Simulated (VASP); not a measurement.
Wanted: the native input for a VASP 6.6.1 run.

```yaml
Task: single point
Functional: r2SCAN
Potentials_or_basis: VASP PAW PBE potentials, release 64 (Br)
Cutoff: 550 eV
k_mesh: 6 × 6 × 6
Occupations: gaussian, width 0.1 eV
Spin: no spin polarisation
Dipole_correction: no
Further_INCAR_settings: ALGO = Normal; EDIFF = 1e-06; NBANDS = 10
```

Crystal: Br.

```xyz
1
Lattice="-2.0576 2.0576 2.0576 2.0576 -2.0576 2.0576 2.0576 2.0576 -2.0576" Properties=species:S:1:pos:R:3 pbc="T T T"
Br    0.0000    0.0000    0.0000
```

The input as run:

POSCAR

```
Br
1.0
   -2.0576320526      2.0576320526      2.0576320526
    2.0576320526     -2.0576320526      2.0576320526
    2.0576320526      2.0576320526     -2.0576320526
Br
1
Direct
    0.0000000000      0.0000000000      0.0000000000
```

INCAR.step1

```
ALGO = Normal
EDIFF = 1E-5
ENCUT = 550
GGA = PE
GGA_COMPAT = False
ISMEAR = 0
LASPH = True
LCHARG = False
LREAL = False
LWAVE = True
NBANDS = 10
NELM = 120
PREC = Accurate
SIGMA = 0.1
```

INCAR.step2

```
ALGO = Normal
EDIFF = 1E-6
ENCUT = 550
GGA_COMPAT = False
ISIF = 2
ISMEAR = 0
ISTART = 1
LASPH = True
LCHARG = False
LMIXTAU = True
LREAL = False
LWAVE = False
METAGGA = R2SCAN
NBANDS = 10
NELM = 120
PREC = Accurate
SIGMA = 0.1
```

KPOINTS

```
k-points
0
Gamma
  6 6 6
```

Potentials or basis: VASP PAW PBE potentials, release 64 (Br).

Launch:

```console
$ cat potpaw_PBE.64/Br/POTCAR > POTCAR
$ cp INCAR.step1 INCAR
$ mpirun -np 1 vasp_std > vasp.out
$ cp INCAR.step2 INCAR
$ mpirun -np 1 vasp_std > vasp.out
```

Results of the run:

```json
{"Pressure": "-4.6 GPa", "Band gap on the k mesh": "zero (an odd number of electrons rules out a gap without spin polarisation)"}
```

Caveat: the cell stands under tension; the PAW data sets were made with another functional, which shifts forces and pressure a little; an odd number of electrons without spin polarisation forces a metal; a magnetic or distorted state may lie lower.

Run time: 42 s on 1 thread of Intel Xeon 8481C (shared host), peak memory 0.16 GiB.
